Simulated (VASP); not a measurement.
# Rb2NaPt (I4/mmm) in VASP: relaxation of cell and atoms with PBE

Aim: the relaxation of cell and atoms of Rb2NaPt with PBE.

Program: VASP 6.6.1. These are calculated values, not measurements. Logs are shortened: lines on timing, memory, paths and dates and some standing lists are left out, and cuts for length are marked.

## 1. The cell of the first run

It takes space group I4/mmm (No. 139, tetragonal). Conventional cell: a = 6.129 Å, b = 6.129 Å, c = 7.276 Å, α = 90.00°, β = 90.00°, γ = 90.00°. Rb (site symmetry mmm) has 2 Na at 3.06 Å and 2 Pt at 3.06 Å and 2 Rb at 3.64 Å within 4.0 Å. Na (site symmetry 4/mmm) has 4 Rb at 3.06 Å and 2 Pt at 3.64 Å within 4.0 Å. Pt (site symmetry 4/mmm) has 4 Rb at 3.06 Å and 2 Na at 3.64 Å within 4.0 Å.

The cell was generated, and may not be a known phase.

## 2. Relaxation of cell and atoms, PBE

INCAR reads:

```
SYSTEM = Rb2NaPt
PREC     = Accurate       ! precision mode
ENCUT    = 1130           ! plane-wave cutoff, eV
EDIFF    = 1E-7           ! SCF threshold, eV
ISMEAR   = 0              ! smearing method
SIGMA    = 0.1            ! smearing width, eV
LREAL    = .False.        ! projectors in reciprocal space
LASPH    = .True.         ! aspherical terms in the spheres
NELM     = 120            ! most SCF steps
ALGO     = Normal         ! electronic algorithm
ISIF     = 3              ! what is computed and relaxed
LWAVE    = .False.        ! write WAVECAR
LCHARG   = .False.        ! write CHGCAR
GGA      = PE             ! functional
IBRION   = 2              ! ionic algorithm
NSW      = 90             ! ionic steps
EDIFFG   = -0.04          ! ionic threshold
GGA_COMPAT= .False.      
NELMIN   = 4
```

KPOINTS reads:

```
regular mesh
0
Gamma
  4 4 4
  0 0 0
```

POSCAR reads:

```
Rb2NaPt
1.0
   -3.0646804700      3.0646804700      3.6378479200
    3.0646804700     -3.0646804700      3.6378479200
    3.0646804700      3.0646804700     -3.6378479200
Rb Na Pt
2 1 1
Direct
    0.5000000000      0.0000000000      0.5000000000
    0.0000000000      0.5000000000      0.5000000000
    0.5000000000      0.5000000000      0.0000000000
    0.0000000000      0.0000000000      0.0000000000
```

Potentials or basis: VASP PAW PBE potentials, release 64 (Rb_sv, Na_sv, Pt_sv_GW).

Run with:

```
$ cat potpaw_PBE.64/Rb_sv/POTCAR potpaw_PBE.64/Na_sv/POTCAR potpaw_PBE.64/Pt_sv_GW/POTCAR > POTCAR
$ mpirun -np 1 vasp_std > vasp.out
```

OUTCAR:

```text
SYSTEM = Rb2NaPt
   PREC = Accurate
   ENCUT = 1130
   EDIFF = 1E-7
   ISMEAR = 0
   LREAL = .False.
   LASPH = .True.
   NELM = 120
   ISIF = 3
   GGA = PE
   IBRION = 2
   NSW = 90
   EDIFFG = -0.04
   NELMIN = 4

 ion  position               nearest neighbor table
   1  0.500  0.000  0.500-   3 3.06   4 3.06   3 3.06   4 3.06   2 3.64   2 3.64   2 4.33   2 4.33
                             2 4.33   2 4.33
   2  0.000  0.500  0.500-   3 3.06   4 3.06   4 3.06   3 3.06   1 3.64   1 3.64   1 4.33   1 4.33
                             1 4.33   1 4.33
   3  0.500  0.500  0.000-   1 3.06   2 3.06   1 3.06   2 3.06
   4  0.000  0.000  0.000-   1 3.06   2 3.06   2 3.06   1 3.06

  LATTYP: Found a body centered tetragonal cell.
 ALAT       =     6.1293609400
 C/A-ratio  =     1.1870235594

  Lattice vectors:

 A1 = (  -3.0646804700,   3.0646804700,   3.6378479200)
 A2 = (   3.0646804700,  -3.0646804700,   3.6378479200)
 A3 = (   3.0646804700,   3.0646804700,  -3.6378479200)

Analysis of symmetry for initial positions (statically):
=====================================================================
 Subroutine PRICEL returns:
 Original cell was already a primitive cell.

 Routine SETGRP: Setting up the symmetry group for a
 body centered tetragonal supercell.

 Subroutine GETGRP returns: Found 16 space group operations
 (whereof 16 operations were pure point group operations)
 out of a pool of 16 trial point group operations.

The static configuration has the point symmetry D_4h.

Analysis of symmetry for dynamics (positions and initial velocities):
=====================================================================
 Subroutine PRICEL returns:
 Original cell was already a primitive cell.

 Routine SETGRP: Setting up the symmetry group for a
 body centered tetragonal supercell.

 Subroutine GETGRP returns: Found 16 space group operations
 (whereof 16 operations were pure point group operations)
 out of a pool of 16 trial point group operations.

The dynamic configuration has the point symmetry D_4h.

 Subroutine INISYM returns: Found 16 space group operations
 (whereof 16 operations are pure point group operations),
 and found     1 'primitive' translations

----------------------------------------------------------------------------------------

                                     Primitive cell

  volume of cell :     136.6705

  direct lattice vectors                    reciprocal lattice vectors
    -3.064680470  3.064680470  3.637847920     0.000000000  0.163149146  0.137443898
     3.064680470 -3.064680470  3.637847920     0.163149146  0.000000000  0.137443898
     3.064680470  3.064680470 -3.637847920     0.163149146  0.163149146  0.000000000

  length of vectors
     5.658486569  5.658486569  5.658486569     0.213327141  0.213327141  0.230727734

  position of ions in fractional coordinates (direct lattice)
     0.500000000  0.000000000  0.500000000
     0.000000000  0.500000000  0.500000000
     0.500000000  0.500000000  0.000000000
     0.000000000  0.000000000  0.000000000

  ion indices of the primitive-cell ions
   primitive index   ion index
                 1           1
                 2           2
                 3           3
                 4           4

----------------------------------------------------------------------------------------

 KPOINTS: regular mesh

Automatic generation of k-mesh.
 Grid dimensions read from file:
 generate k-points for:    4    4    4

 Generating k-lattice:

  Cartesian coordinates                     Fractional coordinates (reciprocal lattice)
     0.000000000  0.040787286  0.034360975     0.250000000  0.000000000  0.000000000
     0.040787286  0.000000000  0.034360975     0.000000000  0.250000000  0.000000000
     0.040787286  0.040787286  0.000000000     0.000000000  0.000000000  0.250000000

  Length of vectors
     0.053331785  0.053331785  0.057681934

  Shift w.r.t. Gamma in fractional coordinates (k-lattice)
     0.000000000  0.000000000  0.000000000

 Subroutine IBZKPT returns following result:
 ===========================================

 Found     13 irreducible k-points:

 Following reciprocal coordinates:
            Coordinates               Weight
  0.000000  0.000000  0.000000      1.000000
  0.250000  0.000000 -0.000000      8.000000
  0.500000  0.000000 -0.000000      4.000000
  0.250000  0.250000 -0.000000      8.000000
  0.500000  0.250000 -0.000000     16.000000
 -0.250000  0.250000  0.000000      4.000000
  0.500000  0.500000 -0.000000      2.000000
  0.250000  0.250000  0.250000      2.000000
 -0.250000  0.250000  0.250000      4.000000
  0.500000  0.500000  0.250000      4.000000
 -0.250000  0.500000  0.250000      8.000000
 -0.250000 -0.250000  0.250000      2.000000
  0.500000  0.500000  0.500000      1.000000
   k-points           NKPTS =     13   k-points in BZ     NKDIM =     13   number of bands    NBANDS=     27
   number of dos      NEDOS =    301   number of ions     NIONS =      4
   total plane-waves  NPLWV = 262144
   dimension x,y,z NGX =    64 NGY =   64 NGZ =   64
   dimension x,y,z NGXF=   128 NGYF=  128 NGZF=  128
   ions per type =               2   1   1
   NGX,Y,Z   is equivalent  to a cutoff of  18.80, 18.80, 18.80 a.u.
   NGXF,Y,Z  is equivalent  to a cutoff of  37.61, 37.61, 37.61 a.u.
 SYSTEM =  Rb2NaPt
   PREC   = accura    normal or accurate (medium, high low for compatibility)
   ISTART =      0    job   : 0-new  1-cont  2-samecut
   ICHARG =      2    charge: 1-file 2-atom 10-const
   ISPIN  =      1    spin polarized calculation?
   LNONCOLLINEAR =      F non collinear calculations
   LSORBIT =      F    spin-orbit coupling
   LASPH  =      T    aspherical Exc in radial PAW
   ENCUT  = 1130.0 eV  83.05 Ry    9.11 a.u.  15.51 15.51 15.51*2*pi/ulx,y,z
   NELM   =    120;   NELMIN=  4; NELMDL= -5     # of ELM steps
   EDIFF  = 0.1E-06   stopping-criterion for ELM
   LREAL  =      F    real-space projection
   EDIFFG = -.4E-01   stopping-criterion for IOM
   NSW    =     90    number of steps for IOM
   IBRION =      2    ionic relax: 0-MD 1-quasi-New 2-CG
   NFREE  =      1    steps in history (QN), initial steepest desc. (CG)
   ISIF   =      3    stress and relaxation
   ISYM   =      2    0-nonsym 1-usesym 2-fastsym
   POTIM  = 0.5000    time-step for ionic-motion
   TEBEG  =    0.0;   TEEND  =   0.0 temperature during run
   PSTRESS=    0.0 pullay stress
   NELECT =      45.0000    total number of electrons
   NUPDOWN=      -1.0000    fix difference up-down
   EMIN   =  10.00;   EMAX   =-10.00  energy-range for DOS
   EFERMI =   0.00;   METHOD = LEGACY
   ISMEAR =     0;   SIGMA  =   0.10  broadening in eV -4-tet -1-fermi 0-gaus
   EFERMI_NEDOS =   21; number of points for ismear=-14 and -15
   IALGO  =     38    algorithm
   IMIX   =      4    mixing-type and parameters
     AMIX     =   0.40;   BMIX     =  1.00
     AMIX_MAG =   1.60;   BMIX_MAG =  1.00
  volume/ion in A,a.u.               =      34.17       230.57
  Fermi-wavevector in a.u.,A,eV,Ry     =   1.130457  2.136254 17.387333  1.277933
  Thomas-Fermi vector in A             =   2.267153
   LORBIT       =      0    0 simple, 1 ext, 2 COOP (PROOUT), +10 PAW based schemes
   GGA     = PE    functional components
   LHFCALC =     F    Hartree Fock is set to
   AEXX    =    0.0000 exact exchange contribution
   IVDW    =     0    specifies the selected vdW correction
   LEPSILON=     F    determine dielectric tensor
   LRPA    =     F    only Hartree local field effects (RPA)
 conjugate gradient relaxation of ions
 non-spin polarized calculation
 Gauss-broadening in eV      SIGMA  =   0.10
  energy-cutoff  :     1130.00
  volume of cell :      136.67
 maximum number of plane-waves:     11817
 NGX is ok and might be reduce to    64

--------------------------------------- Ionic step        1  -------------------------------------------

 number of electron      45.0000002 magnetization

 Free energy of the ion-electron system (eV)
  ---------------------------------------------------
  ext. energy  EPLUGINS =         0.00000000
  ---------------------------------------------------
  free energy    TOTEN  =        -7.36033701 eV

  energy without entropy =       -7.34524260  energy(sigma->0) =       -7.35278981

------------------------ aborting loop because EDIFF is reached ----------------------------------------

  FORCE on cell =-STRESS in cart. coord.  units (eV):
  Direction    XX          YY          ZZ          XY          YZ          ZX
  --------------------------------------------------------------------------------------
  -------------------------------------------------------------------------------------
  Total        5.0054492      5.0054492     -2.6438179      0.0000000     -0.0000000      0.0000000
  in kB       58.6784597     58.6784597    -30.9932546      0.0000000     -0.0000000      0.0000000
  external PRESSURE =      28.7878883 kB  Pullay stress =       0.0000000 kB
[... 95 lines left out ...]
  FREE ENERGIE OF THE ION-ELECTRON SYSTEM (eV)
  ---------------------------------------------------
  free  energy   TOTEN  =        -7.9283020689 eV

  energy  without entropy=       -7.9115575955  energy(sigma->0) =       -7.91992983

[... ionic steps 4 to 9 ...]

--------------------------------------- Ionic step       10  -------------------------------------------

 number of electron      45.0000003 magnetization

------------------------ aborting loop because EDIFF is reached ----------------------------------------

  FORCE on cell =-STRESS in cart. coord.  units (eV):
  Direction    XX          YY          ZZ          XY          YZ          ZX
  --------------------------------------------------------------------------------------
  -------------------------------------------------------------------------------------
  Total       -0.2170148     -0.2170148     -0.0460444      0.0000000      0.0000000      0.0000000
  in kB       -2.2937583     -2.2937583     -0.4866707      0.0000000      0.0000000      0.0000000
  external PRESSURE =      -1.6913957 kB  Pullay stress =       0.0000000 kB
[... 61 lines left out ...]
  energy  without entropy=       -7.9485807370  energy(sigma->0) =       -7.95808249

--------------------------------------- Ionic step       12  -------------------------------------------

 number of electron      45.0000003 magnetization

 Free energy of the ion-electron system (eV)
  ---------------------------------------------------
  ext. energy  EPLUGINS =         0.00000000
  ---------------------------------------------------
  free energy    TOTEN  =        -7.96860866 eV

  energy without entropy =       -7.94978294  energy(sigma->0) =       -7.95919580

 E-fermi :   1.6733     XC(G=0):  -7.6998

 val. band max:        1.6630255045   @ k =   0.5000   0.2500  -0.0000
 cond. band min:       1.7586746502   @ k =   0.2500   0.2500   0.2500
 fundamental gap:      0.0956491457
 Fermi energy:         1.6733248486

 k-point     1 :       0.0000    0.0000    0.0000
  band No.  band energies     occupation
      1     -94.8005      2.00000
      2     -51.4608      2.00000
      3     -48.9985      2.00000
      4     -48.9547      2.00000
      5     -48.9547      2.00000
      6     -26.8357      2.00000
[... 410 lines left out ...]
  FREE ENERGIE OF THE ION-ELECTRON SYSTEM (eV)
  ---------------------------------------------------
  free  energy   TOTEN  =        -7.9686086600 eV

  energy  without entropy=       -7.9497829377  energy(sigma->0) =       -7.95919580

 reached required accuracy - stopping structural energy minimisation
```

Run time: 27 min. Hardware: 1 thread of Intel Xeon Platinum 8488C (Sapphire Rapids), shared host; peak memory 0.75 GiB.

What came out:

| Item | Value |
| --- | --- |
| Free energy | -7.9686 eV |
| Relaxed volume | 37.60 Å³/atom |
| Relaxed cell | a = 5.804 Å, b = 5.804 Å, c = 5.804 Å, α = 108.61°, β = 108.61°, γ = 111.21° |
| Space group after relaxing (to 0.1 Å) | I4/mmm (No. 139) |
| Energy gained by relaxing | 152.1 meV/atom |
| Ionic steps | 12 |
| Pressure after relaxing | -0.1 GPa |
| Band gap on the k mesh | zero (an odd number of electrons rules out a gap without spin polarisation) |

The path:
```csv
step,energy change (eV),largest force (eV/Å),pressure (GPa),volume (Å³)
1,0.0000,0.0000,2.88,136.67
2,-0.4611,0.0000,0.51,148.77
3,-0.5680,0.0000,-0.37,156.74
4,-0.5761,0.0000,-0.62,159.15
5,-0.5765,0.0000,-0.65,159.59
6,-0.5972,0.0000,-0.39,155.75
7,-0.6051,0.0000,-0.30,153.17
8,-0.6021,0.0000,0.14,148.04
9,-0.6073,0.0000,-0.10,151.23
10,-0.6072,0.0000,-0.17,151.58
11,-0.6072,0.0000,-0.15,151.40
12,-0.6083,0.0000,-0.08,150.41
```

Final structure:
```
Rb Na Pt
1.0
    -3.38657    3.38657    3.27857
     3.38657   -3.38657    3.27857
     3.38657    3.38657   -3.27857
Rb Na Pt
2 1 1
Direct
  0.50000 0.00000 0.50000
  0.00000 0.50000 0.50000
  0.50000 0.50000 0.00000
  0.00000 0.00000 0.00000
```

Levels at points of the mesh, in eV from the Fermi level:
| k point | band 20 | band 21 | band 22 | band 23 | band 24 | band 25 |
| --- | --- | --- | --- | --- | --- | --- |
| (0.00, 0.00, 0.00) | -1.33 | -1.25 | -1.24 | 1.74 | 2.49 | 2.49 |
| (0.50, 0.00, 0.00) | -1.12 | -1.06 | -0.96 | -0.63 | 1.85 | 2.38 |
| (0.50, 0.50, 0.00) | -1.04 | -1.00 | -0.94 | -0.48 | 0.64 | 2.51 |
| (0.50, 0.50, 0.50) | -1.12 | -1.10 | -1.10 | 1.19 | 1.19 | 1.40 |

Caveat: spin-orbit coupling is left out, which moves the levels of the heavy elements.

The gap in the log of VASP goes by the Fermi energy; the results here count the filled bands.